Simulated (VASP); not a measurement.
BaTe:

```
CELL_PARAMETERS angstrom
0.00000 3.69558 3.48945
3.69558 0.00000 3.48945
3.69558 3.69558 0.00000
ATOMIC_POSITIONS crystal
Ba 0.00000 0.00000 0.00000
Te 0.50000 0.50000 0.50000
```

This cell differs from its parent crystal: epitaxial xy strain +4.6%.

Program: VASP 6.6.1. Alike in all runs: task single point; potentials or basis VASP PAW PBE potentials, release 64 (Ba_sv, Te); no spin polarisation; cell as given; cutoff (eV) 520.

Task: Order these runs on this cell by their band gap on the k mesh, lowest first.
A. level PBE; k mesh 6 × 6 × 6; smearing fermi-dirac 0.02 eV
B. level r2SCAN; k mesh 6 × 6 × 6; smearing gaussian 0.01 eV
C. level HSE06; k mesh 4 × 4 × 4; smearing gaussian 0.01 eV; grid for exact exchange (PRECFOCK) Normal; share of exact exchange 0.25; screening parameter 0.2079 1/Å

Result: A (1.65 eV), B (1.99 eV), C (2.38 eV).

Caveats: spin-orbit coupling is left out, which moves the levels of the heavy elements.

A k mesh can miss the band edges.

Wall times with 2 atoms in the input: PBE single point, 94 s; r2SCAN single point, 6.9 min; HSE06 single point, 39 min. They ran on one MPI rank of Intel Xeon 8259CL. The times give a sense of scale, and aren't a controlled comparison. The hosts were shared, so the times are rough.
